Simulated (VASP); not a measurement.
Crystal: SnO2.

```
Sn O
1.0
     4.78800    0.00000    0.00000
     0.00000    4.86658    0.00000
     0.00000    0.00000    3.24090
Sn O
2 4
Direct
  0.00000 0.00000 0.00000
  0.50000 0.50000 0.50000
  0.70815 0.67896 0.00000
  0.20814 0.82104 0.50000
  0.79185 0.17896 0.50000
  0.29185 0.32104 0.00000
```

* Program: VASP 6.6.1
* Task: relaxation of cell and atoms
* Functional: LDA
* Potentials or basis: VASP PAW LDA potentials, release 64 (Sn_d, O)
* Cutoff: 600 eV
* k mesh: 5 × 5 × 6
* Occupations: fermi-dirac, width 0.05 eV
* Spin: no spin polarisation

At the start: pressure -10.6 GPa; volume 12.59 Å³/atom.

Problem. Where does the relaxation end?

Solution. Over 22 steps the energy falls by 26.4 meV/atom and the volume is 11.90 Å³/atom (-5.4 %); space group Pnnm (No. 58, to 0.1 Å) before, P4_2/mnm (No. 136, to 0.1 Å).

The path:
```csv
step,energy change (eV),largest force (eV/Å),pressure (GPa),volume (Å³)
1,0.0000,0.1516,-10.58,75.52
2,0.1022,0.5766,17.31,66.79
3,-0.1427,0.1586,-0.31,71.54
4,-0.1427,0.1637,-0.04,71.47
5,-0.1486,0.0547,0.09,71.24
6,-0.1486,0.0643,0.13,71.21
7,-0.1493,0.0544,-0.11,71.28
8,-0.1495,0.0588,-0.71,71.48
9,-0.1498,0.0517,-0.46,71.40
10,-0.1501,0.0527,-0.29,71.36
11,-0.1508,0.0679,0.08,71.24
12,-0.1506,0.1207,0.88,71.01
13,-0.1510,0.0878,0.40,71.15
14,-0.1515,0.0824,0.38,71.16
15,-0.1529,0.0667,0.35,71.19
16,-0.1551,0.0390,0.27,71.24
17,-0.1575,0.0375,0.02,71.35
18,-0.1577,0.0598,-0.11,71.40
19,-0.1581,0.0097,0.24,71.33
20,-0.1582,0.0074,0.14,71.35
21,-0.1582,0.0064,-0.18,71.46
22,-0.1582,0.0020,0.00,71.41
```

Final structure:
```cif
data_structure
_symmetry_space_group_name_H-M 'P 1'
_symmetry_Int_Tables_number 1
_cell_length_a 4.7288
_cell_length_b 4.7260
_cell_length_c 3.1955
_cell_angle_alpha 90.000
_cell_angle_beta 90.000
_cell_angle_gamma 90.000
_cell_volume 71.41
loop_
_atom_site_label
_atom_site_type_symbol
_atom_site_fract_x
_atom_site_fract_y
_atom_site_fract_z
_atom_site_occupancy
Sn1 Sn 0.00000 0.00000 0.00000 1
Sn2 Sn 0.50000 0.50000 0.50000 1
O1 O 0.69434 0.69358 0.00000 1
O2 O 0.19434 0.80642 0.50000 1
O3 O 0.80566 0.19358 0.50000 1
O4 O 0.30566 0.30642 0.00000 1
```

Cost: the LDA cell relaxation behind this (6 atoms in its input) took 14 min of wall time on one MPI rank of Intel Xeon Platinum 8259CL (Skylake/Cascade Lake). The command was `mpirun -np 1 vasp_std > vasp.out`. The host was shared, so the time is rough.
